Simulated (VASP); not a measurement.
# Co (P6/mmm) in VASP: notebook

Co is run at these levels: LDA; tasks: single point, relaxation of cell and atoms.

Program: VASP 6.6.1. These are calculated values, not measurements. Logs are shortened: lines on timing, memory, paths and dates and some standing lists are left out, and cuts for length are marked.

**1. The cell of the first run**

Symmetry: P6/mmm, No. 191, hexagonal system. The conventional cell has a = 3.817 Å, b = 3.817 Å, c = 2.336 Å, α = 90.00°, β = 90.00°, γ = 120.00°. Co (site symmetry 6/mmm) has 14 Co at 2.34 to 2.49 Å within 3.1 Å. Co (site symmetry -6m2) has 11 Co at 2.20 to 2.49 Å within 2.9 Å.

**2. Single point, LDA**

Input file INCAR:

```
PREC = Accurate ; ENCUT = 520
EDIFF = 1E-6 ; ISMEAR = -1
SIGMA = 0.1 ; LREAL = F
LASPH = T ; NELM = 60
ALGO = Normal ; ISIF = 2
LWAVE = F ; LCHARG = F
NBANDS = 20
```

Input file KPOINTS:

```
regular mesh
0
Gamma
  11 11 15
```

Input file POSCAR:

```
Co
1.0
    3.8165600701      0.0000000000      0.0000000000
   -1.9082800351      3.3052379758      0.0000000000
    0.0000000000      0.0000000000      2.3364785408
Co
3
Direct
    0.0000000000      0.0000000000      0.0000000000
    0.3333333333      0.6666666667      0.5000000000
    0.6666666667      0.3333333333      0.5000000000
```

Potentials or basis: VASP PAW LDA potentials, release 64 (Co).

Run with:

```console
cat potpaw_LDA.64/Co/POTCAR > POTCAR
mpirun -np 1 vasp_std > vasp.out
```

OUTCAR:

```text
PREC = Accurate
   ENCUT = 520
   EDIFF = 1E-6
   ISMEAR = -1
   LREAL = F
   LASPH = T
   NELM = 60
   ISIF = 2

 ion  position               nearest neighbor table
   1  0.000  0.000  0.000-   2 2.49   3 2.49   2 2.49   3 2.49   3 2.49   3 2.49   2 2.49   2 2.49
                             3 2.49   3 2.49   2 2.49   2 2.49
   2  0.333  0.667  0.500-   3 2.20   3 2.20   3 2.20   1 2.49   1 2.49   1 2.49   1 2.49   1 2.49
                             1 2.49
   3  0.667  0.333  0.500-   2 2.20   2 2.20   2 2.20   1 2.49   1 2.49   1 2.49   1 2.49   1 2.49
                             1 2.49

  LATTYP: Found a hexagonal cell.
 ALAT       =     3.8165600701
 C/A-ratio  =     0.6121948817

  Lattice vectors:

 A1 = (   3.8165600701,   0.0000000000,   0.0000000000)
 A2 = (  -1.9082800351,   3.3052379758,   0.0000000000)
 A3 = (   0.0000000000,   0.0000000000,   2.3364785408)

Analysis of symmetry for initial positions (statically):
=====================================================================
 Subroutine PRICEL returns:
 Original cell was already a primitive cell.

 Routine SETGRP: Setting up the symmetry group for a
 hexagonal supercell.

 Subroutine GETGRP returns: Found 24 space group operations
 (whereof 24 operations were pure point group operations)
 out of a pool of 24 trial point group operations.

The static configuration has the point symmetry D_6h.

Analysis of symmetry for dynamics (positions and initial velocities):
=====================================================================
 Subroutine PRICEL returns:
 Original cell was already a primitive cell.

 Routine SETGRP: Setting up the symmetry group for a
 hexagonal supercell.

 Subroutine GETGRP returns: Found 24 space group operations
 (whereof 24 operations were pure point group operations)
 out of a pool of 24 trial point group operations.

The dynamic configuration has the point symmetry D_6h.

 Subroutine INISYM returns: Found 24 space group operations
 (whereof 24 operations are pure point group operations),
 and found     1 'primitive' translations

----------------------------------------------------------------------------------------

                                     Primitive cell

  volume of cell :      29.4738

  direct lattice vectors                    reciprocal lattice vectors
     3.816560070  0.000000000  0.000000000     0.262016052  0.151275038  0.000000000
    -1.908280035  3.305237976  0.000000000     0.000000000  0.302550076  0.000000000
     0.000000000  0.000000000  2.336478541     0.000000000  0.000000000  0.427994515

  length of vectors
     3.816560070  3.816560070  2.336478541     0.302550076  0.302550076  0.427994515

  position of ions in fractional coordinates (direct lattice)
     0.000000000  0.000000000  0.000000000
     0.333333333  0.666666667  0.500000000
     0.666666667  0.333333333  0.500000000

  ion indices of the primitive-cell ions
   primitive index   ion index
                 1           1
                 2           2
                 3           3

----------------------------------------------------------------------------------------

 KPOINTS: regular mesh

Automatic generation of k-mesh.
 Grid dimensions read from file:
 generate k-points for:   11   11   15

 Generating k-lattice:

  Cartesian coordinates                     Fractional coordinates (reciprocal lattice)
     0.023819641  0.013752276  0.000000000     0.090909091  0.000000000  0.000000000
     0.000000000  0.027504552  0.000000000     0.000000000  0.090909091  0.000000000
     0.000000000  0.000000000  0.028532968     0.000000000  0.000000000  0.066666667

  Length of vectors
     0.027504552  0.027504552  0.028532968

  Shift w.r.t. Gamma in fractional coordinates (k-lattice)
     0.000000000  0.000000000  0.000000000

 Subroutine IBZKPT returns following result:
 ===========================================

 Found    128 irreducible k-points:

 Following reciprocal coordinates:
            Coordinates               Weight
  0.000000  0.000000  0.000000      1.000000
  0.090909  0.000000  0.000000      6.000000
  0.181818  0.000000  0.000000      6.000000
  0.272727  0.000000  0.000000      6.000000
  0.363636  0.000000  0.000000      6.000000
  0.454545  0.000000  0.000000      6.000000
[... 16 lines left out ...]
  0.090909  0.090909  0.066667     12.000000
  0.181818  0.090909  0.066667     24.000000
 [... further k-points ...]
   k-points           NKPTS =    128   k-points in BZ     NKDIM =    128   number of bands    NBANDS=     20
   number of dos      NEDOS =    301   number of ions     NIONS =      3
   total plane-waves  NPLWV =  14112
   dimension x,y,z NGX =    28 NGY =   28 NGZ =   18
   dimension x,y,z NGXF=    56 NGYF=   56 NGZF=   36
   ions per type =               3
   NGX,Y,Z   is equivalent  to a cutoff of  12.20, 12.20, 12.81 a.u.
   NGXF,Y,Z  is equivalent  to a cutoff of  24.39, 24.39, 25.61 a.u.
 SYSTEM =  unknown system
   PREC   = accura    normal or accurate (medium, high low for compatibility)
   ISTART =      0    job   : 0-new  1-cont  2-samecut
   ICHARG =      2    charge: 1-file 2-atom 10-const
   ISPIN  =      1    spin polarized calculation?
   LNONCOLLINEAR =      F non collinear calculations
   LSORBIT =      F    spin-orbit coupling
   LASPH  =      T    aspherical Exc in radial PAW
   ENCUT  =  520.0 eV  38.22 Ry    6.18 a.u.   7.10  7.10  4.34*2*pi/ulx,y,z
   NELM   =     60;   NELMIN=  2; NELMDL= -5     # of ELM steps
   EDIFF  = 0.1E-05   stopping-criterion for ELM
   LREAL  =      F    real-space projection
   EDIFFG = 0.1E-04   stopping-criterion for IOM
   NSW    =      0    number of steps for IOM
   IBRION =     -1    ionic relax: 0-MD 1-quasi-New 2-CG
   NFREE  =      0    steps in history (QN), initial steepest desc. (CG)
   ISIF   =      2    stress and relaxation
   ISYM   =      2    0-nonsym 1-usesym 2-fastsym
   POTIM  = 0.5000    time-step for ionic-motion
   TEBEG  =    0.0;   TEEND  =   0.0 temperature during run
   PSTRESS=    0.0 pullay stress
   NELECT =      27.0000    total number of electrons
   NUPDOWN=      -1.0000    fix difference up-down
   EMIN   =  10.00;   EMAX   =-10.00  energy-range for DOS
   EFERMI =   0.00;   METHOD = LEGACY
   ISMEAR =    -1;   SIGMA  =   0.10  broadening in eV -4-tet -1-fermi 0-gaus
   EFERMI_NEDOS =   21; number of points for ismear=-14 and -15
   IALGO  =     38    algorithm
   IMIX   =      4    mixing-type and parameters
     AMIX     =   0.40;   BMIX     =  1.00
     AMIX_MAG =   1.60;   BMIX_MAG =  1.00
  volume/ion in A,a.u.               =       9.82        66.30
  Fermi-wavevector in a.u.,A,eV,Ry     =   1.589951  3.004573 34.394790  2.527946
  Thomas-Fermi vector in A             =   2.688722
   LORBIT       =      0    0 simple, 1 ext, 2 COOP (PROOUT), +10 PAW based schemes
   GGA     = CA    functional components
   LHFCALC =     F    Hartree Fock is set to
   AEXX    =    0.0000 exact exchange contribution
   IVDW    =     0    specifies the selected vdW correction
   LEPSILON=     F    determine dielectric tensor
   LRPA    =     F    only Hartree local field effects (RPA)
 non-spin polarized calculation
  energy-cutoff  :      520.00
  volume of cell :       29.47
 maximum number of plane-waves:       807
   NGX = 15   NGY = 15   NGZ =  9

 number of electron      27.0000006 magnetization

 Free energy of the ion-electron system (eV)
  ---------------------------------------------------
  ext. energy  EPLUGINS =         0.00000000
  ---------------------------------------------------
  free energy    TOTEN  =       -23.76871677 eV

  energy without entropy =      -23.49398787  energy(sigma->0) =      -23.63135232

 E-fermi :  11.4437     XC(G=0): -14.3346

 val. band max:       11.4432426193   @ k =   0.1818   0.0000   0.2000
 cond. band min:      11.4469371325   @ k =   0.1818   0.1818   0.3333
 fundamental gap:      0.0036945132
 Fermi energy:        11.4437314529

 k-point     1 :       0.0000    0.0000    0.0000
  band No.  band energies     occupation
      1       2.0065      2.00000
      2       6.8233      2.00000
      3       8.2731      2.00000
      4       8.2731      2.00000
      5       8.2748      2.00000
      6       8.2748      2.00000
[... 12 lines left out ...]
     19      18.9254      0.00000
     20      18.9254      0.00000

 k-point     2 :       0.0909    0.0000    0.0000
  band No.  band energies     occupation
      1       2.1325      2.00000
      2       6.8413      2.00000
      3       7.8773      2.00000
      4       8.0450      2.00000
      5       8.3313      2.00000
      6       8.6324      2.00000
[... 12 lines left out ...]
     19      19.8372      0.00000
     20      20.5028      0.00000

 k-point     3 :       0.1818    0.0000    0.0000
  band No.  band energies     occupation
      1       2.5039      2.00000
      2       6.8332      2.00000
      3       7.4725      2.00000
      4       7.9375      2.00000
      5       8.0616      2.00000
      6       8.8238      2.00000
[... 12 lines left out ...]
     19      19.8803      0.00000
     20      22.1845      0.00000

 k-point     4 :       0.2727    0.0000    0.0000
  band No.  band energies     occupation
      1       3.1001      2.00000
      2       6.6214      2.00000
      3       7.2041      2.00000
      4       7.7790      2.00000
      5       7.9353      2.00000
      6       8.7434      2.00000
[... 429 lines left out ...]
 k-point    23 :       0.0909    0.0909    0.0667
  band No.  band energies     occupation
      1       2.5127      2.00000
      2       6.9433      2.00000
      3       7.6508      2.00000
      4       7.7038      2.00000
      5       8.4517      2.00000
      6       8.5831      2.00000
[... 12 lines left out ...]
     19      20.7565      0.00000
     20      20.8033      0.00000

 k-point    24 :       0.1818    0.0909    0.0667
  band No.  band energies     occupation
      1       2.9919      2.00000
      2       6.8220      2.00000
      3       7.3210      2.00000
      4       7.6275      2.00000
      5       8.2923      2.00000
      6       8.7936      2.00000
[... 12 lines left out ...]
     19      20.5397      0.00000
     20      22.2418      0.00000

 [... further k-points ...]

------------------------ aborting loop because EDIFF is reached ----------------------------------------

  FORCE on cell =-STRESS in cart. coord.  units (eV):
  Direction    XX          YY          ZZ          XY          YZ          ZX
  --------------------------------------------------------------------------------------
  -------------------------------------------------------------------------------------
  Total       -0.1594559     -0.1594559     -0.0645644      0.0000000      0.0000000      0.0000000
  in kB       -8.6679139     -8.6679139     -3.5096740      0.0000000      0.0000000      0.0000000
  external PRESSURE =      -6.9485006 kB  Pullay stress =       0.0000000 kB

 VOLUME and BASIS-vectors are now :
 -----------------------------------------------------------------------------
  energy-cutoff  :      520.00
  volume of cell :       29.47
      direct lattice vectors                 reciprocal lattice vectors
     3.816560070  0.000000000  0.000000000     0.262016052  0.151275038  0.000000000
    -1.908280035  3.305237976  0.000000000     0.000000000  0.302550076  0.000000000
     0.000000000  0.000000000  2.336478541     0.000000000  0.000000000  0.427994515

 POSITION                                       TOTAL-FORCE (eV/Angst)
 -----------------------------------------------------------------------------------
      0.00000      0.00000      0.00000        -0.000000      0.000000      0.000000
     -0.00000      2.20349      1.16824        -0.000000      0.000000      0.000000
      1.90828      1.10175      1.16824         0.000000      0.000000      0.000000
 -----------------------------------------------------------------------------------
    total drift:                                0.000000      0.000000     -0.000000

  FREE ENERGIE OF THE ION-ELECTRON SYSTEM (eV)
  ---------------------------------------------------
  free  energy   TOTEN  =       -23.7687167721 eV

  energy  without entropy=      -23.4939878749  energy(sigma->0) =      -23.63135232
```

Wall time 75 s (1 thread of Intel Xeon Platinum 8488C (Sapphire Rapids), shared host); peak memory 0.17 GiB.

Results:

| Quantity | Value |
| --- | --- |
| Free energy | -23.7687 eV |
| Pressure | -0.7 GPa |

Stress tensor (GPa, compression positive):
```
-0.87  0.00  0.00
 0.00 -0.87  0.00
 0.00  0.00 -0.35
```

Caveat: the run has no spin polarisation. Spin polarisation is off, so any magnetic state and its effect on volume and gap are missing.

**3. Single point, LDA**

Input file INCAR:

```
  PREC = Accurate
  ENCUT = 520
  EDIFF = 1E-6
  ISMEAR = -1
  SIGMA = 0.1
  LREAL = F
  LASPH = T
  NELM = 60
  ALGO = Normal
  ISIF = 2
  LWAVE = F
  LCHARG = T
  GGA = CA
  LELF = T
  LVHAR = T
  NBANDS = 20
```

Input file KPOINTS:

```
Automatic mesh
0
Gamma
  13 13 18
```

POSCAR is that of step 2.

Potentials or basis: VASP PAW LDA potentials, release 64 (Co).

Run with:

```console
cat potpaw_LDA.64/Co/POTCAR > POTCAR
mpirun -np 1 vasp_std > vasp.out
```

Run time: 2.4 min. Hardware: 1 thread of Intel Xeon Platinum 8488C (Sapphire Rapids), shared host; peak memory 0.2 GiB.

The run converged. Its results:

```
Free energy : -23.7694 eV
Pressure    : -0.7 GPa
```

Stress tensor (GPa, compression positive):
```
-0.86  0.00  0.00
 0.00 -0.86  0.00
 0.00  0.00 -0.39
```

Levels at points of the mesh, in eV from the Fermi level:
| k point | band 11 | band 12 | band 13 | band 14 | band 15 | band 16 | band 17 | band 18 |
| --- | --- | --- | --- | --- | --- | --- | --- | --- |
| (0.00, 0.00, 0.00) | -1.07 | -1.07 | -1.04 | -1.04 | 0.50 | 0.50 | 7.45 | 7.45 |
| (0.00, 0.00, 0.50) | -0.01 | -0.01 | 0.21 | 0.21 | 1.01 | 1.92 | 2.83 | 10.96 |

Caveat: the run has no spin polarisation.

**4. Relaxation of cell and atoms, LDA**

This run uses another cell than the first one, of 11.07 Å³/atom, 1.127 times its volume.

Input file INCAR:

```
ALGO = Normal
EDIFF = 1E-6
EDIFFG = -0.01
ENCUT = 600
GGA = CA
IBRION = 2
ISIF = 3
ISMEAR = -1
LASPH = T
LCHARG = F
LREAL = F
LWAVE = F
NELM = 100
NSW = 80
PREC = Accurate
SIGMA = 0.1
```

Input file KPOINTS:

```
k-points
0
Gamma
  9 9 13
```

Input file POSCAR:

```
Co
1.0
    3.9701439143      0.0000000000      0.0000000000
   -1.9850719572      3.4382454865      0.0000000000
    0.0000000000      0.0000000000      2.4336982195
Co
3
Direct
    0.0000000000      0.0000000000      0.0000000000
    0.3333333333      0.6666666667      0.5000000000
    0.6666666667      0.3333333333      0.5000000000
```

Run with:

```console
cat potpaw_LDA.64/Co/POTCAR > POTCAR
mpirun -np 1 vasp_std > vasp.out
```

Run time: 7.2 min. Hardware: 1 thread of Intel Xeon Platinum 8488C (Sapphire Rapids), shared host; peak memory 0.18 GiB.

It converged, with:

```yaml
Free_energy: -23.7719 eV
Relaxed_volume: 9.79 Å³/atom
Relaxed_cell: a = 3.812 Å, b = 3.812 Å, c = 2.333 Å, α = 90.00°, β = 90.00°, γ = 120.00°
Space_group_after_relaxing_to_0.05_Å: P6/mmm (No. 191)
Energy_gained_by_relaxing: 122.1 meV/atom
Ionic_steps: 9
Pressure_after_relaxing: 0.1 GPa
```

The path:
| step | energy change (eV) | largest force (eV/Å) | pressure (GPa) | volume (Å³) |
| --- | --- | --- | --- | --- |
| 1 | 0.0000 | 0.0000 | -27.00 | 33.22 |
| 2 | 0.4358 | 0.0000 | 68.95 | 25.03 |
| 3 | -0.3653 | 0.0000 | -1.41 | 29.51 |
| 4 | -0.3659 | 0.0000 | -0.40 | 29.40 |
| 5 | -0.3659 | 0.0000 | 0.45 | 29.33 |
| 6 | -0.3661 | 0.0000 | -0.56 | 29.43 |
| 7 | -0.3662 | 0.0000 | -0.27 | 29.40 |
| 8 | -0.3663 | 0.0000 | 0.22 | 29.35 |
| 9 | -0.3663 | 0.0000 | 0.06 | 29.37 |

Final structure:
```
Co
1.0
     3.81209    0.00000    0.00000
    -1.90604    3.30136    0.00000
     0.00000    0.00000    2.33332
Co
3
Direct
  0.00000 0.00000 0.00000
  0.33333 0.66667 0.50000
  0.66667 0.33333 0.50000
```

Levels at points of the mesh, in eV from the Fermi level:
```
           k point  band 10  band 11  band 12  band 13  band 14  band 15  band 16  band 17
(0.00, 0.00, 0.00)    -1.73    -1.08    -1.08    -1.05    -1.05     0.50     0.50     7.47
```

Caveat: the run has no spin polarisation.

**5. Summary**

```csv
task,cell,k mesh,cutoff (eV),gap on the mesh (eV),pressure (GPa)
single point,"a = 3.817, b = 3.817, c = 2.336 Å, angles 90.0, 90.0, 120.0°, 3 atoms",11 × 11 × 15,520,none,-0.7
single point,"a = 3.817, b = 3.817, c = 2.336 Å, angles 90.0, 90.0, 120.0°, 3 atoms",13 × 13 × 18,520,none,-0.7
relaxation of cell and atoms,"relaxed from a = 3.970, b = 3.970, c = 2.434 Å, angles 90.0, 90.0, 120.0°, 3 atoms",9 × 9 × 13,600,none,0.1
```

Alike in all rows: level LDA; potentials or basis VASP PAW LDA potentials, release 64 (Co); no spin polarisation; smearing fermi-dirac 0.1 eV.

Caveats: the run has no spin polarisation.

Total energies depend on the potentials used, so only differences within one code and one set of settings carry meaning.
